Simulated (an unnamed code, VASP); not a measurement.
**One calculation of AgO, two programs**

```
Ag O
1.0
     0.00000    2.44099    2.34335
     2.44099    0.00000    2.34335
     2.44099    2.44099    0.00000
Ag O
1 1
Direct
  0.00000 0.00000 0.00000
  0.75000 0.75000 0.75000
```

Alike in both runs: task single point; functional PBEsol; k mesh 18 × 18 × 18; occupations gaussian, width 0.15 eV; no spin polarisation.

|  | VASP | unnamed code |
| --- | --- | --- |
| version | VASP 6.6.1 | unnamed code |
| potentials or method | VASP PAW PBE potentials, release 64 (Ag, O) | scalar-relativistic, plane waves, PAW |
| plane-wave cutoff (eV) | 520 | 420 |
| valence electrons in the cell | 17 | 25 |

The unnamed code gave:

```
gap on the k mesh at the Fermi level (eV)                     : none
pressure (GPa)                                                : 10.9
traceless stress, the component that is largest in VASP (GPa) : -0.81
```

Problem. Estimate VASP's values.

Solution. gap on the k mesh at the Fermi level (eV): none; pressure (GPa): 10.6; traceless stress, the component that is largest in VASP (GPa): -0.80.

VASP's potentials were made for PBE, not for PBEsol. A gap of «none» marks a metal or a gap that the smearing closes. The functional is the same, so the differences come from potentials, cutoffs and numerics. VASP's potentials hold 17 valence electrons a cell and the unnamed code's 25, so a difference there can come from the potentials and not from the codes.

Run times:

- unnamed code: 18 s of wall time on 1 thread of an Arm Neoverse V1, started by `dft run input.yaml --threads 1 --pin off --max-ram 2560MiB --backend cpu --events-out ev --progress --plain --runs-dir out`.

Each run was timed once on a host shared with other jobs, which can slow it. A run may also have computed things that aren't shown. The unnamed code was a development build.
